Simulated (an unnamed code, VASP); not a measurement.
**One calculation of Li2Cr, two programs**

Contents of INCAR:

```
PREC = Accurate ; ENCUT = 600
EDIFF = 1E-6 ; ISMEAR = 0
SIGMA = 0.1 ; LREAL = F
LASPH = T ; NELM = 150
ALGO = Normal ; ISIF = 3
LWAVE = F ; LCHARG = F
ISPIN = 2 ; MAGMOM = 0 0 3.54
LORBIT = 11 ; LMAXMIX = 4
GGA = PE ; IBRION = 2
NSW = 90 ; EDIFFG = -0.04
```

KPOINTS

```
Automatic mesh
0
Gamma
  8 8 8
```

File POSCAR:

```
Li2Cr
1.0
   -1.5232948468      1.5232948468      3.7368326711
    1.5232948468     -1.5232948468      3.7368326711
    1.5232948468      1.5232948468     -3.7368326711
Li Cr
2 1
Direct
    0.6650000000      0.6650000000      0.0000000000
    0.3350000000      0.3350000000      0.0000000000
    0.0000000000      0.0000000000      0.0000000000
```

Input for the unnamed code:

```yaml
crystal:
  lattice:
    - [-1.5232948468, 1.5232948468, 3.7368326711]
    - [1.5232948468, -1.5232948468, 3.7368326711]
    - [1.5232948468, 1.5232948468, -3.7368326711]
  atoms:
    - { symbol: Li, position: [0.665, 0.665, 0.0] }
    - { symbol: Li, position: [0.335, 0.335, 0.0] }
    - { symbol: Cr, position: [0.0, 0.0, 0.0], spin: 3.54 }
basis:
  ecutwfc: 420
kpoints:
  mp_grid: { grid: [8, 8, 8] }
hamiltonian:
  xc: pbe
scf:
  occupations: { method: gaussian, width: 0.1 }
  lower_state_search: "off"
output:
  forces: true
  stress: true
  eigenvalues: true
  populations: true
magnetization:
  spin_polarized: true
relax:
  adjacent_minimum: "off"
  f_tol: 0.04
  max_steps: 70
  cell: { stress_tol: 0.4 }
```

Alike in both runs: task relaxation of cell and atoms; functional PBE; k mesh 8 × 8 × 8; occupations gaussian, width 0.1 eV; collinear spin.

```csv
,VASP,unnamed code
version,VASP 6.6.1,unnamed code
potentials or method,"VASP PAW PBE potentials, release 64 (Li_sv, Cr_pv), cutoff 600 eV","scalar-relativistic, plane waves, PAW"
valence electrons in the cell,18,20
```

```tsv
	VASP	unnamed code	unnamed code less VASP
gap on the k mesh at the Fermi level, each at its own relaxed structure (eV)	none	none	-
net moment per atom (μB)	1.45	1.49	+0.031
size of the moment on the site where the two differ most (μB)	0.00	0.03	+0.030
relaxed volume (Å³/atom)	16.67	17.59	+0.916
relaxed cell length with the largest relative difference (Å)	5.171	5.862	+0.6914
```

Site moments also hang on the region over which each program counts them. A gap of «none» marks a metal or a gap that the smearing closes. One of these differences is far larger than is usual between the two programs; its cause wasn't traced. VASP's potentials hold 18 valence electrons a cell and the unnamed code's 20, so a difference there can come from the potentials and not from the codes.

The k mesh is coarse, so the values compare programs but aren't converged. Noted on VASP's run: the cutoff is short for stress, so the pressure is rough; the volume moved by over 15 %.

Cost of the runs:

- unnamed code: 64 s of wall time on 1 thread of an Arm Neoverse V2, started by `dft run input.yaml --threads 1 --pin off --max-ram 2560MiB --backend cpu --events-out ev --progress --plain --runs-dir out`.

Each run was timed once on a host shared with other jobs, which can slow it. The unnamed code's time covers its whole relaxation, of 16 steps. The unnamed code was a development build. These times show the scale of the cost.
